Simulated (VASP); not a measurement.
# V (Pm-3m) in VASP: settings compared, part 3 of 3

VASP 6.6.1. Earlier steps stand in the parts before.

**5. Single point, PBE (14.65 Å³/atom)**

Contents of INCAR:

```
SYSTEM = V
PREC = Accurate
ENCUT = 500
EDIFF = 1E-6
ISMEAR = -1
SIGMA = 0.1
LREAL = .FALSE.
LASPH = .TRUE.
NELM = 120
ALGO = Normal
ISIF = 2
LWAVE = .FALSE.
LCHARG = .FALSE.
GGA = PE
NBANDS = 12
GGA_COMPAT = .FALSE.
```

Contents of KPOINTS:

```
Automatic mesh
0
G
  21 21 21
  0 0 0
```

Contents of POSCAR:

```
V
1.0
    2.4469372584      0.0000000000      0.0000000000
    0.0000000000      2.4469372584      0.0000000000
    0.0000000000      0.0000000000      2.4469372584
V
1
Direct
    0.0000000000      0.0000000000      0.0000000000
```

Potentials or basis: VASP PAW PBE potentials, release 64 (V_sv).

The run is started by

```bash
$ cat potpaw_PBE.64/V_sv/POTCAR > POTCAR
$ mpirun -np 1 vasp_std > vasp.out
```

OUTCAR:

```text
SYSTEM = V
   PREC = Accurate
   ENCUT = 500
   EDIFF = 1E-6
   ISMEAR = -1
   LREAL = .FALSE.
   LASPH = .TRUE.
   NELM = 120
   ISIF = 2
   GGA = PE

 ion  position               nearest neighbor table
   1  0.000  0.000  0.000-

  LATTYP: Found a simple cubic cell.
 ALAT       =     2.4469372584

  Lattice vectors:

 A1 = (   2.4469372584,   0.0000000000,   0.0000000000)
 A2 = (   0.0000000000,   2.4469372584,   0.0000000000)
 A3 = (   0.0000000000,   0.0000000000,   2.4469372584)

Analysis of symmetry for initial positions (statically):
=====================================================================
 Subroutine PRICEL returns:
 Original cell was already a primitive cell.

 Routine SETGRP: Setting up the symmetry group for a
 simple cubic supercell.

 Subroutine GETGRP returns: Found 48 space group operations
 (whereof 48 operations were pure point group operations)
 out of a pool of 48 trial point group operations.

The static configuration has the point symmetry O_h .

Analysis of symmetry for dynamics (positions and initial velocities):
=====================================================================
 Subroutine PRICEL returns:
 Original cell was already a primitive cell.

 Routine SETGRP: Setting up the symmetry group for a
 simple cubic supercell.

 Subroutine GETGRP returns: Found 48 space group operations
 (whereof 48 operations were pure point group operations)
 out of a pool of 48 trial point group operations.

The dynamic configuration has the point symmetry O_h .

 Subroutine INISYM returns: Found 48 space group operations
 (whereof 48 operations are pure point group operations),
 and found     1 'primitive' translations

----------------------------------------------------------------------------------------

                                     Primitive cell

  volume of cell :      14.6510

  direct lattice vectors                    reciprocal lattice vectors
     2.446937258  0.000000000  0.000000000     0.408674148  0.000000000  0.000000000
     0.000000000  2.446937258  0.000000000     0.000000000  0.408674148  0.000000000
     0.000000000  0.000000000  2.446937258     0.000000000  0.000000000  0.408674148

  length of vectors
     2.446937258  2.446937258  2.446937258     0.408674148  0.408674148  0.408674148

  position of ions in fractional coordinates (direct lattice)
     0.000000000  0.000000000  0.000000000

  ion indices of the primitive-cell ions
   primitive index   ion index
                 1           1

----------------------------------------------------------------------------------------

 KPOINTS: Automatic mesh

Automatic generation of k-mesh.
 Grid dimensions read from file:
 generate k-points for:   21   21   21

 Generating k-lattice:

  Cartesian coordinates                     Fractional coordinates (reciprocal lattice)
     0.019460674  0.000000000  0.000000000     0.047619048  0.000000000  0.000000000
     0.000000000  0.019460674  0.000000000     0.000000000  0.047619048  0.000000000
     0.000000000  0.000000000  0.019460674     0.000000000  0.000000000  0.047619048

  Length of vectors
     0.019460674  0.019460674  0.019460674

  Shift w.r.t. Gamma in fractional coordinates (k-lattice)
     0.000000000  0.000000000  0.000000000

 Subroutine IBZKPT returns following result:
 ===========================================

 Found    286 irreducible k-points:

 Following reciprocal coordinates:
            Coordinates               Weight
  0.000000  0.000000  0.000000      1.000000
  0.047619  0.000000  0.000000      6.000000
  0.095238  0.000000  0.000000      6.000000
  0.142857  0.000000  0.000000      6.000000
  0.190476  0.000000  0.000000      6.000000
  0.238095  0.000000  0.000000      6.000000
[... 16 lines left out ...]
  0.142857  0.095238  0.000000     24.000000
  0.190476  0.095238  0.000000     24.000000
 [... further k-points ...]
   k-points           NKPTS =    286   k-points in BZ     NKDIM =    286   number of bands    NBANDS=     12
   number of dos      NEDOS =    301   number of ions     NIONS =      1
   total plane-waves  NPLWV =   5832
   dimension x,y,z NGX =    18 NGY =   18 NGZ =   18
   dimension x,y,z NGXF=    36 NGYF=   36 NGZF=   36
   ions per type =               1
   NGX,Y,Z   is equivalent  to a cutoff of  12.23, 12.23, 12.23 a.u.
   NGXF,Y,Z  is equivalent  to a cutoff of  24.46, 24.46, 24.46 a.u.
 SYSTEM =  V
   PREC   = accura    normal or accurate (medium, high low for compatibility)
   ISTART =      0    job   : 0-new  1-cont  2-samecut
   ICHARG =      2    charge: 1-file 2-atom 10-const
   ISPIN  =      1    spin polarized calculation?
   LNONCOLLINEAR =      F non collinear calculations
   LSORBIT =      F    spin-orbit coupling
   LASPH  =      T    aspherical Exc in radial PAW
   ENCUT  =  500.0 eV  36.75 Ry    6.06 a.u.   4.46  4.46  4.46*2*pi/ulx,y,z
   NELM   =    120;   NELMIN=  2; NELMDL= -5     # of ELM steps
   EDIFF  = 0.1E-05   stopping-criterion for ELM
   LREAL  =      F    real-space projection
   EDIFFG = 0.1E-04   stopping-criterion for IOM
   NSW    =      0    number of steps for IOM
   IBRION =     -1    ionic relax: 0-MD 1-quasi-New 2-CG
   NFREE  =      0    steps in history (QN), initial steepest desc. (CG)
   ISIF   =      2    stress and relaxation
   ISYM   =      2    0-nonsym 1-usesym 2-fastsym
   POTIM  = 0.5000    time-step for ionic-motion
   TEBEG  =    0.0;   TEEND  =   0.0 temperature during run
   PSTRESS=    0.0 pullay stress
   NELECT =      13.0000    total number of electrons
   NUPDOWN=      -1.0000    fix difference up-down
   EMIN   =  10.00;   EMAX   =-10.00  energy-range for DOS
   EFERMI =   0.00;   METHOD = LEGACY
   ISMEAR =    -1;   SIGMA  =   0.10  broadening in eV -4-tet -1-fermi 0-gaus
   EFERMI_NEDOS =   21; number of points for ismear=-14 and -15
   IALGO  =     38    algorithm
   IMIX   =      4    mixing-type and parameters
     AMIX     =   0.40;   BMIX     =  1.00
     AMIX_MAG =   1.60;   BMIX_MAG =  1.00
  volume/ion in A,a.u.               =      14.65        98.87
  Fermi-wavevector in a.u.,A,eV,Ry     =   1.573137  2.972797 33.671139  2.474759
  Thomas-Fermi vector in A             =   2.674466
   LORBIT       =      0    0 simple, 1 ext, 2 COOP (PROOUT), +10 PAW based schemes
   GGA     = PE    functional components
   LHFCALC =     F    Hartree Fock is set to
   AEXX    =    0.0000 exact exchange contribution
   IVDW    =     0    specifies the selected vdW correction
   LEPSILON=     F    determine dielectric tensor
   LRPA    =     F    only Hartree local field effects (RPA)
 non-spin polarized calculation
  energy-cutoff  :      500.00
  volume of cell :       14.65
 maximum number of plane-waves:       386
 NGX is ok and might be reduce to    18

 number of electron      12.9999976 magnetization

 Free energy of the ion-electron system (eV)
  ---------------------------------------------------
  ext. energy  EPLUGINS =         0.00000000
  ---------------------------------------------------
  free energy    TOTEN  =        -8.16939150 eV

  energy without entropy =       -8.12417720  energy(sigma->0) =       -8.14678435

 E-fermi :   8.8757     XC(G=0): -12.3375

 val. band max:        8.8654698740   @ k =   0.4762   0.3333   0.1905
 cond. band min:       8.8833211960   @ k =   0.4762   0.1905   0.1905
 fundamental gap:      0.0178513220
 Fermi energy:         8.8756885176

 k-point     1 :       0.0000    0.0000    0.0000
  band No.  band energies     occupation
      1     -55.0003      2.00000
      2     -28.2495      2.00000
      3     -28.2495      2.00000
      4     -28.2495      2.00000
      5       2.5106      2.00000
      6       6.7277      2.00000
      7       6.7277      2.00000
      8      12.3856      0.00000
      9      12.3856      0.00000
     10      12.3856      0.00000
     11      27.1533      0.00000
     12      27.1533      0.00000
[... 331 lines left out ...]
 k-point    24 :       0.1905    0.0952    0.0000
  band No.  band energies     occupation
      1     -54.9343      2.00000
      2     -28.5850      2.00000
      3     -28.3130      2.00000
      4     -28.2117      2.00000
      5       3.7711      2.00000
      6       7.1111      2.00000
      7       7.5869      1.99999
      8      11.4549      0.00000
      9      11.6950      0.00000
     10      12.2569      0.00000
     11      22.4168      0.00000
     12      26.3567      0.00000

 [... further k-points ...]

------------------------ aborting loop because EDIFF is reached ----------------------------------------

  FORCE on cell =-STRESS in cart. coord.  units (eV):
  Direction    XX          YY          ZZ          XY          YZ          ZX
  --------------------------------------------------------------------------------------
  -------------------------------------------------------------------------------------
  Total        0.0643323      0.0643323      0.0643323     -0.0000000     -0.0000000      0.0000000
  in kB        7.0351139      7.0351139      7.0351139     -0.0000000     -0.0000000      0.0000000
  external PRESSURE =       7.0351139 kB  Pullay stress =       0.0000000 kB

 VOLUME and BASIS-vectors are now :
 -----------------------------------------------------------------------------
  energy-cutoff  :      500.00
  volume of cell :       14.65
      direct lattice vectors                 reciprocal lattice vectors
     2.446937258  0.000000000  0.000000000     0.408674148  0.000000000  0.000000000
     0.000000000  2.446937258  0.000000000     0.000000000  0.408674148  0.000000000
     0.000000000  0.000000000  2.446937258     0.000000000  0.000000000  0.408674148

 POSITION                                       TOTAL-FORCE (eV/Angst)
 -----------------------------------------------------------------------------------
      0.00000      0.00000      0.00000         0.000000      0.000000      0.000000
 -----------------------------------------------------------------------------------
    total drift:                               -0.000000      0.000000      0.000000

  FREE ENERGIE OF THE ION-ELECTRON SYSTEM (eV)
  ---------------------------------------------------
  free  energy   TOTEN  =        -8.1693915036 eV

  energy  without entropy=       -8.1241771950  energy(sigma->0) =       -8.14678435
```

stdout:

```text
POSCAR found type information on POSCAR V
 POSCAR found :  1 types and       1 ions
 scaLAPACK will be used
 LDA part: xc-table for (Slater+PW92), standard interpolation
 POSCAR, INCAR and KPOINTS ok, starting setup
 FFT: planning ... GRIDC
 FFT: planning ... GRID_SOFT
 FFT: planning ... GRID
 WAVECAR not read
 entering main loop
```

Run time: 57 s. Hardware: 1 thread of Intel Xeon 8481C, shared host; peak memory 0.15 GiB.

What came out:

| Quantity | Value |
| --- | --- |
| Free energy | -8.1694 eV |
| Pressure | 0.7 GPa |
| Band gap on the k mesh | zero (an odd number of electrons rules out a gap without spin polarisation) |

Levels at points of the mesh, in eV from the Fermi level:
```tsv
k point	band 3	band 4	band 5	band 6	band 7	band 8	band 9	band 10	band 11	band 12
(0.00, 0.00, 0.00)	-37.13	-37.13	-6.37	-2.15	-2.15	3.51	3.51	3.51	18.28	18.28
```

**6. Single point, PBE (14.06 Å³/atom)**

This run uses another cell than the first one, of 14.06 Å³/atom.

INCAR: that of step 5 with these lines changed.

```diff
@@ -12,4 +12,6 @@
 LWAVE = .FALSE.
-LCHARG = .FALSE.
+LCHARG = .TRUE.
 GGA = PE
+LELF = .TRUE.
+LVHAR = .TRUE.
 NBANDS = 12
```

KPOINTS is that of step 5.

Contents of POSCAR:

```
V
1.0
    2.4138664847      0.0000000000      0.0000000000
    0.0000000000      2.4138664847      0.0000000000
    0.0000000000      0.0000000000      2.4138664847
V
1
Direct
    0.0000000000      0.0000000000      0.0000000000
```

Potentials or basis: VASP PAW PBE potentials, release 64 (V_sv).

The run is started by

```bash
$ cat potpaw_PBE.64/V_sv/POTCAR > POTCAR
$ mpirun -np 1 vasp_std > vasp.out
```

OUTCAR:

```text
SYSTEM = V
   PREC = Accurate
   ENCUT = 500
   EDIFF = 1E-6
   ISMEAR = -1
   LREAL = .FALSE.
   LASPH = .TRUE.
   NELM = 120
   ISIF = 2
   GGA = PE

 ion  position               nearest neighbor table
   1  0.000  0.000  0.000-

  LATTYP: Found a simple cubic cell.
 ALAT       =     2.4138664847

  Lattice vectors:

 A1 = (   2.4138664847,   0.0000000000,   0.0000000000)
 A2 = (   0.0000000000,   2.4138664847,   0.0000000000)
[... 537 lines left out ...]
     10      12.9157      0.00000
     11      23.3485      0.00000
     12      27.3617      0.00000

 [... further k-points ...]

------------------------ aborting loop because EDIFF is reached ----------------------------------------

  FORCE on cell =-STRESS in cart. coord.  units (eV):
  Direction    XX          YY          ZZ          XY          YZ          ZX
  --------------------------------------------------------------------------------------
  -------------------------------------------------------------------------------------
  Total        0.6053548      0.6053548      0.6053548      0.0000000     -0.0000000      0.0000000
  in kB       68.9573928     68.9573928     68.9573928      0.0000000     -0.0000000      0.0000000
  external PRESSURE =      68.9573928 kB  Pullay stress =       0.0000000 kB

 VOLUME and BASIS-vectors are now :
 -----------------------------------------------------------------------------
  energy-cutoff  :      500.00
  volume of cell :       14.06
      direct lattice vectors                 reciprocal lattice vectors
     2.413866485  0.000000000  0.000000000     0.414273120  0.000000000  0.000000000
     0.000000000  2.413866485  0.000000000     0.000000000  0.414273120  0.000000000
     0.000000000  0.000000000  2.413866485     0.000000000  0.000000000  0.414273120

 POSITION                                       TOTAL-FORCE (eV/Angst)
 -----------------------------------------------------------------------------------
      0.00000      0.00000      0.00000         0.000000      0.000000      0.000000
 -----------------------------------------------------------------------------------
    total drift:                               -0.000000      0.000000      0.000000

  FREE ENERGIE OF THE ION-ELECTRON SYSTEM (eV)
  ---------------------------------------------------
  free  energy   TOTEN  =        -8.1551250904 eV

  energy  without entropy=       -8.1113641964  energy(sigma->0) =       -8.13324464
```

stdout:

```text
POSCAR found type information on POSCAR V
 POSCAR found :  1 types and       1 ions
 scaLAPACK will be used
 LDA part: xc-table for (Slater+PW92), standard interpolation
 POSCAR, INCAR and KPOINTS ok, starting setup
 FFT: planning ... GRIDC
 FFT: planning ... GRID_SOFT
 FFT: planning ... GRID
 WAVECAR not read
 entering main loop
```

Run time: 27 s. Hardware: 1 thread of Intel Xeon (Emerald Rapids), shared host; peak memory 0.15 GiB.

Results:

| Quantity | Value |
| --- | --- |
| Free energy | -8.1551 eV |
| Pressure | 6.9 GPa |
| Band gap on the k mesh | zero (an odd number of electrons rules out a gap without spin polarisation) |

Caveat: the cell stands under pressure.

**7. The runs side by side**

| level | cell | k mesh | cutoff (eV) | grid for exact exchange (PRECFOCK) | share of exact exchange | screening parameter | gap on the mesh (eV) | pressure (GPa) |
| --- | --- | --- | --- | --- | --- | --- | --- | --- |
| PBE | a = 2.447 Å, 1 atom | 7 × 7 × 7 | 500 | - | - | - | none | 0.0 |
| HSE06 | a = 2.447 Å, 1 atom | 7 × 7 × 7 | 400 | Normal | 0.25 | 0.2079 1/Å | none | -6.4 |
| PBE | a = 2.511 Å, 1 atom | 21 × 21 × 21 | 500 | - | - | - | none | -8.6 |
| PBE | a = 2.447 Å, 1 atom | 21 × 21 × 21 | 500 | - | - | - | none | 0.7 |
| PBE | a = 2.414 Å, 1 atom | 21 × 21 × 21 | 500 | - | - | - | none | 6.9 |

Alike in all rows: task single point; potentials or basis VASP PAW PBE potentials, release 64 (V_sv); no spin polarisation; smearing fermi-dirac 0.1 eV.

Caveats: some runs use coarse meshes; the PAW data sets were made with another functional, which shifts forces and pressure a little (at least some runs); the cell stands under tension (at least some runs); the cell stands under pressure (at least some runs).

Total energies depend on the potentials used, so only differences within one code and one set of settings carry meaning.

The gap in the log of VASP goes by the Fermi energy; the results here count the filled bands.